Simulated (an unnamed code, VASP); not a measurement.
# One calculation of H, two programs

File INCAR:

```
SYSTEM = H
  ALGO = Normal
  EDIFF = 1E-7
  EDIFFG = -0.01
  ENCUT = 1230
  GGA = PS
  GGA_COMPAT = .FALSE.
  IBRION = 2
  ISIF = 3
  ISMEAR = 0
  LASPH = .TRUE.
  LCHARG = .FALSE.
  LREAL = .FALSE.
  LWAVE = .FALSE.
  NELM = 120
  NELMIN = 4
  NSW = 100
  PREC = Accurate
  SIGMA = 0.02
```

File KPOINTS:

```
k-points
0
G
  8 8 8
  0 0 0
```

File POSCAR:

```
H
1.0
    1.7057830705     -2.7451130504      0.0000000000
    1.7057830705      2.7451130504      0.0000000000
    0.0000000000      0.0000000000      3.2984197594
H
2
Direct
    0.5691727531      0.4308272469      0.0000000000
    0.4308272469      0.5691727531      0.0000000000
```

Input for the unnamed code:

```yaml
crystal:
  lattice:
    - [1.7057830705, -2.7451130504, 0.0]
    - [1.7057830705, 2.7451130504, 0.0]
    - [0.0, 0.0, 3.2984197594]
  atoms:
    - { symbol: H, position: [0.5691727531, 0.4308272469, 0.0] }
    - { symbol: H, position: [0.4308272469, 0.5691727531, 0.0] }
basis:
  ecutwfc: 420
kpoints:
  mp_grid: { grid: [8, 8, 8] }
hamiltonian:
  xc: pbesol
scf:
  occupations: { method: gaussian, width: 0.02 }
output:
  forces: true
  stress: true
  eigenvalues: true
relax:
  adjacent_minimum: "off"
  f_tol: 0.01
  max_steps: 80
  cell: { stress_tol: 0.05 }
```

Alike in both runs: task relaxation of cell and atoms; functional PBEsol; k mesh 8 × 8 × 8; occupations gaussian, width 0.02 eV; no spin polarisation.

|  | VASP | unnamed code |
| --- | --- | --- |
| version | VASP 6.6.1 | unnamed code |
| potentials or method | VASP PAW PBE potentials, release 64 (H_h) | scalar-relativistic, plane waves, PAW |
| plane-wave cutoff (eV) | 1230 | 420 |
| valence electrons in the cell | 2 | 2 |

```csv
,VASP,unnamed code,unnamed code less VASP
"gap on the k mesh at the Fermi level, each at its own relaxed structure (eV)",8.24,8.57,+0.327
relaxed volume (Å³/atom),15.45,17.19,+1.742
relaxed length of the cell vector where the two differ most in proportion (Å),3.299,3.479,+0.1806
```

VASP's potentials were made for PBE, not for PBEsol. One of these differences is far larger than is usual between the two programs; its cause wasn't traced.
